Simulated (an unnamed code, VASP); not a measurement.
**TiSi2 in VASP and in the unnamed code**

```
Ti Si
1.0
     1.75836   -6.67410    0.00000
     1.75836    6.67410    0.00000
     0.00000    0.00000    3.55541
Ti Si
2 4
Direct
  0.89751 0.10249 0.75000
  0.10249 0.89751 0.25000
  0.55998 0.44002 0.75000
  0.44002 0.55998 0.25000
  0.24972 0.75028 0.75000
  0.75028 0.24972 0.25000
```

Alike in both runs: functional PBEsol; k mesh 10 × 10 × 10; occupations gaussian, width 0.1 eV; no spin polarisation.

The unnamed code relaxed the structure, and its values are those at the end. VASP's run is a single point on that final structure, the one shown.

|  | VASP | unnamed code |
| --- | --- | --- |
| version | VASP 6.6.1 | unnamed code |
| potentials or method | VASP PAW PBE potentials, release 64 (Ti_sv, Si) | scalar-relativistic, plane waves, PAW |
| plane-wave cutoff (eV) | 520 | 520 |
| valence electrons in the cell | 40 | 40 |

The unnamed code gave:

* gap on the k mesh at the Fermi level (eV): none
* pressure (GPa): 0.0

**Question.** Estimate VASP's values.

**Answer.** gap on the k mesh at the Fermi level (eV): none; pressure (GPa): 0.1.

VASP's potentials were made for PBE, not for PBEsol, and the unnamed code warns of the same on its side. A gap of «none» marks a metal or a gap that the smearing closes.

Time and hardware:

- unnamed code: 120 s of wall time on 4 threads of an Arm Neoverse N1, started by `dft run input.yaml --threads 4 --pin off --max-ram 8192MiB --backend cpu --events-out ev --progress --plain --runs-dir out`.

Each run was timed once on a shared host, so it is rough. The unnamed code's time covers its whole relaxation, of 7 steps. The unnamed code was a development build. These times show the scale of the cost.
